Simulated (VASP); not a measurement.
BaMn2Sb2, 5 atoms in the cell. Symmetry: I4/mmm, No. 139, tetragonal system. Conventional cell: a = 4.530 Å, b = 4.530 Å, c = 12.944 Å, α = 90.00°, β = 90.00°, γ = 90.00°. Ba (site symmetry 4/mmm) has 10 Sb at 3.66 to 4.71 Å and 8 Mn at 3.95 Å and 4 Ba at 4.53 Å within 4.8 Å. Within 3.6 Å of Mn (site symmetry -4m2) lie 4 Sb at 2.70 Å and 4 Mn at 3.20 Å. Sb (site symmetry 4mm) has 4 Mn at 2.70 Å and 1 Sb at 3.53 Å and 4 Ba at 3.66 Å within 3.7 Å. 

| Item | Value |
| --- | --- |
| Program | VASP 6.6.1 |
| Task | single point |
| Functional | r2SCAN |
| Potentials or basis | VASP PAW PBE potentials, release 64 (Ba_sv, Mn_pv, Sb) |
| Cutoff | 520 eV |
| k mesh | 6 × 6 × 6 |
| Occupations | gaussian, width 0.1 eV |
| Spin | collinear spin, ferromagnetic start |
| Starting moments | [0.0, 4.0, 4.0, 0.0, 0.0] μB |
| Dipole correction | no |
| Further INCAR settings | ALGO = Normal; EDIFF = 1e-06; NBANDS = 35 |

Potentials or basis: VASP PAW PBE potentials, release 64 (Ba_sv, Mn_pv, Sb).

Launch:

```console
$ cat potpaw_PBE.64/Ba_sv/POTCAR potpaw_PBE.64/Mn_pv/POTCAR potpaw_PBE.64/Sb/POTCAR > POTCAR
$ cp INCAR.step1 INCAR
$ mpirun -np 4 vasp_std > vasp.out
$ cp INCAR.step2 INCAR
$ mpirun -np 4 vasp_std > vasp.out
```

Hardware: 4 MPI ranks on AMD EPYC 7R13 Processor (Zen 3) (shared host).

Question: How long does it take, and how much memory?

Answer: It took 9.5 min on 4 MPI ranks on AMD EPYC 7R13 Processor (Zen 3), on a shared host, peak memory 0.73 GiB a rank. Counts: k points 30.
